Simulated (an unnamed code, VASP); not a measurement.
## Re3Br in VASP and in the unnamed code

```
Re Br
1.0
     4.62469    0.00000    0.00000
     0.00000    4.62469    0.00000
     0.00000    0.00000    2.92869
Re Br
3 1
Direct
  0.50000 0.00000 0.50000
  0.00000 0.50000 0.50000
  0.50000 0.50000 0.00000
  0.00000 0.00000 0.00000
```

Change from the starting cell: species swapped into the Mg3Cd type (Pm-3m, No. 221).

Alike in both runs: functional PBE; k mesh 10 × 10 × 16; occupations gaussian, width 0.1 eV; no spin polarisation.

The unnamed code relaxed the structure, and its values are those at the end. VASP's run is a single point on that final structure, the one shown.

|  | VASP | unnamed code |
| --- | --- | --- |
| version | VASP 6.6.1 | unnamed code |
| potentials or method | VASP PAW PBE potentials, release 64 (Re, Br) | scalar-relativistic, plane waves, PAW |
| plane-wave cutoff (eV) | 520 | 420 |
| valence electrons in the cell | 28 | 52 |

```tsv
	VASP	unnamed code	unnamed code less VASP
gap on the k mesh at the Fermi level (eV)	none	none	-
pressure (GPa)	-0.1	0.0	+0.12
```

A gap of «none» marks a metal or a gap that the smearing closes. With one functional, cell and mesh, what is left measures potentials, basis and numerics. VASP's potentials hold 28 valence electrons a cell and the unnamed code's 52, so a difference there can come from the potentials and not from the codes.

Neither program's run includes spin-orbit coupling.

How long it took:

- unnamed code: 108 s of wall time on 1 thread of an Arm Neoverse V1, started by `dft run input.yaml --threads 1 --pin off --max-ram 2048MiB --backend cpu --events-out ev --progress --plain --runs-dir out`.

Each run was timed once on a host shared with other jobs, which can slow it. The unnamed code's time covers its whole relaxation, of 5 steps. The unnamed code was a development build.
